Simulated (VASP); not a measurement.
# Sc (Fd-3m) in VASP: a series of runs, part 2 of 2

VASP 6.6.1. The steps go on from the part before.

## (4) Electric field gradients, PBE (32.68 Å³/atom)

This run uses another cell than the first one, of 32.68 Å³/atom.

INCAR

```
SYSTEM = Sc
ALGO = Normal
EDIFF = 1E-8
ENCUT = 520
GGA = PE
ISIF = 2
ISMEAR = -1
LASPH = .True.
LCHARG = .False.
LEFG = .True.
LREAL = .False.
LWAVE = .False.
NBANDS = 18
NELM = 60
PREC = Accurate
SIGMA = 0.03
```

KPOINTS

```
k-points
0
Gamma
  10 10 10
  0 0 0
```

POSCAR

```
Sc
1.0
    0.0000000000      3.1970977868      3.1970977868
    3.1970977868      0.0000000000      3.1970977868
    3.1970977868      3.1970977868      0.0000000000
Sc
2
Direct
    0.0000000000      0.0000000000      0.0000000000
    0.2500000000      0.2500000000      0.2500000000
```

Potentials or basis: VASP PAW PBE potentials, release 64 (Sc_sv).

Run with:

```bash
$ cat potpaw_PBE.64/Sc_sv/POTCAR > POTCAR
$ mpirun -np 1 vasp_std > vasp.out
```

OUTCAR:

```text
SYSTEM = Sc
   EDIFF = 1E-8
   ENCUT = 520
   GGA = PE
   ISIF = 2
   ISMEAR = -1
   LASPH = .True.
   LREAL = .False.
   NELM = 60
   PREC = Accurate

 ion  position               nearest neighbor table
   1  0.000  0.000  0.000-   2 2.77   2 2.77   2 2.77   2 2.77
   2  0.250  0.250  0.250-   1 2.77   1 2.77   1 2.77   1 2.77

  LATTYP: Found a face centered cubic cell.
 ALAT       =     6.3941955736

  Lattice vectors:

 A1 = (   0.0000000000,   3.1970977868,   3.1970977868)
 A2 = (   3.1970977868,   0.0000000000,   3.1970977868)
 A3 = (   3.1970977868,   3.1970977868,   0.0000000000)

Analysis of symmetry for initial positions (statically):
=====================================================================
 Subroutine PRICEL returns:
 Original cell was already a primitive cell.

 Routine SETGRP: Setting up the symmetry group for a
 face centered cubic supercell.

 Subroutine GETGRP returns: Found 48 space group operations
 (whereof 24 operations were pure point group operations)
 out of a pool of 48 trial point group operations.

The static configuration has the point symmetry T_d .
 The point group associated with its full space group is O_h .

Analysis of symmetry for dynamics (positions and initial velocities):
=====================================================================
 Subroutine PRICEL returns:
 Original cell was already a primitive cell.

 Routine SETGRP: Setting up the symmetry group for a
 face centered cubic supercell.

 Subroutine GETGRP returns: Found 48 space group operations
 (whereof 24 operations were pure point group operations)
 out of a pool of 48 trial point group operations.

The dynamic configuration has the point symmetry T_d .
 The point group associated with its full space group is O_h .

 Subroutine INISYM returns: Found 48 space group operations
 (whereof 24 operations are pure point group operations),
 and found     1 'primitive' translations

----------------------------------------------------------------------------------------

                                     Primitive cell

  volume of cell :      65.3578

  direct lattice vectors                    reciprocal lattice vectors
     0.000000000  3.197097787  3.197097787    -0.156391838  0.156391838  0.156391838
     3.197097787  0.000000000  3.197097787     0.156391838 -0.156391838  0.156391838
     3.197097787  3.197097787  0.000000000     0.156391838  0.156391838 -0.156391838

  length of vectors
     4.521379050  4.521379050  4.521379050     0.270878610  0.270878610  0.270878610

  position of ions in fractional coordinates (direct lattice)
     0.000000000  0.000000000  0.000000000
     0.250000000  0.250000000  0.250000000

  ion indices of the primitive-cell ions
   primitive index   ion index
                 1           1
                 2           2

----------------------------------------------------------------------------------------

 KPOINTS: k-points

[... 73 lines left out ...]
   ISIF   =      2    stress and relaxation
   ISYM   =      2    0-nonsym 1-usesym 2-fastsym
   POTIM  = 0.5000    time-step for ionic-motion
   TEBEG  =    0.0;   TEEND  =   0.0 temperature during run
   PSTRESS=    0.0 pullay stress
   NELECT =      22.0000    total number of electrons
   NUPDOWN=      -1.0000    fix difference up-down
   EMIN   =  10.00;   EMAX   =-10.00  energy-range for DOS
   EFERMI =   0.00;   METHOD = LEGACY
   ISMEAR =    -1;   SIGMA  =   0.03  broadening in eV -4-tet -1-fermi 0-gaus
   EFERMI_NEDOS =   21; number of points for ismear=-14 and -15
   IALGO  =     38    algorithm
   IMIX   =      4    mixing-type and parameters
     AMIX     =   0.40;   BMIX     =  1.00
     AMIX_MAG =   1.60;   BMIX_MAG =  1.00
  volume/ion in A,a.u.               =      32.68       220.53
  Fermi-wavevector in a.u.,A,eV,Ry     =   1.138806  2.152032 17.645116  1.296879
  Thomas-Fermi vector in A             =   2.275510
   LORBIT       =      0    0 simple, 1 ext, 2 COOP (PROOUT), +10 PAW based schemes
   GGA     = PE    functional components
   LHFCALC =     F    Hartree Fock is set to
   AEXX    =    0.0000 exact exchange contribution
   IVDW    =     0    specifies the selected vdW correction
   LEPSILON=     F    determine dielectric tensor
   LRPA    =     F    only Hartree local field effects (RPA)
 non-spin polarized calculation
  energy-cutoff  :      520.00
  volume of cell :       65.36
 maximum number of plane-waves:      1807
 NGX is ok and might be reduce to    36
   NGX = 17   NGY = 17   NGZ = 17

 number of electron      22.0000005 magnetization

 Free energy of the ion-electron system (eV)
  ---------------------------------------------------
  ext. energy  EPLUGINS =         0.00000000
  ---------------------------------------------------
  free energy    TOTEN  =        -8.52405273 eV

  energy without entropy =       -8.51092152  energy(sigma->0) =       -8.51748713

 E-fermi :   2.0195     XC(G=0):  -8.5959

 val. band max:        2.0101181301   @ k =   0.5000   0.1000   0.0000
 cond. band min:       2.0273038441   @ k =  -0.4000   0.4000   0.0000
 fundamental gap:      0.0171857140
 Fermi energy:         2.0194688813

 k-point     1 :       0.0000    0.0000    0.0000
  band No.  band energies     occupation
      1     -47.9034      2.00000
      2     -47.6461      2.00000
      3     -26.6875      2.00000
      4     -26.6875      2.00000
      5     -26.6875      2.00000
      6     -26.2396      2.00000
[... 481 lines left out ...]
      5     -26.5722      2.00000
      6     -26.3653      2.00000
[... 10 lines left out ...]
     17       4.2474      0.00000
     18       4.6663      0.00000

 [... further k-points ...]

------------------------ aborting loop because EDIFF is reached ----------------------------------------

  FORCE on cell =-STRESS in cart. coord.  units (eV):
  Direction    XX          YY          ZZ          XY          YZ          ZX
  --------------------------------------------------------------------------------------
  -------------------------------------------------------------------------------------
  Total        0.1833415      0.1833415      0.1833415      0.0000000      0.0000000      0.0000000
  in kB        4.4944185      4.4944185      4.4944185      0.0000000      0.0000000      0.0000000
  external PRESSURE =       4.4944185 kB  Pullay stress =       0.0000000 kB

 VOLUME and BASIS-vectors are now :
 -----------------------------------------------------------------------------
  energy-cutoff  :      520.00
  volume of cell :       65.36
      direct lattice vectors                 reciprocal lattice vectors
     0.000000000  3.197097787  3.197097787    -0.156391838  0.156391838  0.156391838
     3.197097787  0.000000000  3.197097787     0.156391838 -0.156391838  0.156391838
     3.197097787  3.197097787  0.000000000     0.156391838  0.156391838 -0.156391838

 POSITION                                       TOTAL-FORCE (eV/Angst)
 -----------------------------------------------------------------------------------
      0.00000      0.00000      0.00000        -0.000000     -0.000000     -0.000000
      1.59855      1.59855      1.59855         0.000000      0.000000      0.000000
 -----------------------------------------------------------------------------------
    total drift:                                0.000000      0.000000      0.000000

  FREE ENERGIE OF THE ION-ELECTRON SYSTEM (eV)
  ---------------------------------------------------
  free  energy   TOTEN  =        -8.5240527324 eV

  energy  without entropy=       -8.5109215198  energy(sigma->0) =       -8.51748713

 Electric field gradients (V/A^2)
---------------------------------------------------------------------
 ion       V_xx      V_yy      V_zz      V_xy      V_xz      V_yz
---------------------------------------------------------------------
   1      -0.000     0.000     0.000    -0.000    -0.000    -0.000
   2      -0.000     0.000     0.000    -0.000    -0.000    -0.000
---------------------------------------------------------------------

 Electric field gradients after diagonalization (V/A^2)
 (convention: |V_zz| > |V_xx| > |V_yy|)
----------------------------------------------------------------------
 ion       V_xx      V_yy      V_zz     asymmetry (V_yy - V_xx)/ V_zz
----------------------------------------------------------------------
   1       0.000     0.000    -0.001       0.000
   2       0.000     0.000    -0.001       0.000
----------------------------------------------------------------------

           NMR quadrupolar parameters

 Cq : quadrupolar parameter    Cq=e*Q*V_zz/h
 eta: asymmetry parameters     (V_yy - V_xx)/ V_zz
 Q  : nuclear electric quadrupole moment in mb (millibarn)
----------------------------------------------------------------------
 ion       Cq(MHz)       eta       Q (mb)
----------------------------------------------------------------------
   1      -0.000       0.000       1.000
   2      -0.000       0.000       1.000
----------------------------------------------------------------------
```

stdout:

```text
POSCAR found type information on POSCAR Sc
 POSCAR found :  1 types and       2 ions
 scaLAPACK will be used
 LDA part: xc-table for (Slater+PW92), standard interpolation
 POSCAR, INCAR and KPOINTS ok, starting setup
 FFT: planning ... GRIDC
 FFT: planning ... GRID_SOFT
 FFT: planning ... GRID
 WAVECAR not read
 entering main loop
ion   1

ion   2
```

Run time: 82 s. Hardware: 1 thread of Intel Xeon 8259CL, shared host; peak memory 0.22 GiB.

What came out:

```
Free energy                             : -8.5241 eV
Pressure                                : 0.4 GPa
Band gap on the k mesh                  : zero (bands 11 and 12 overlap by 0.50 eV)
Largest electric field gradient by atom : zero within the noise of the run
```
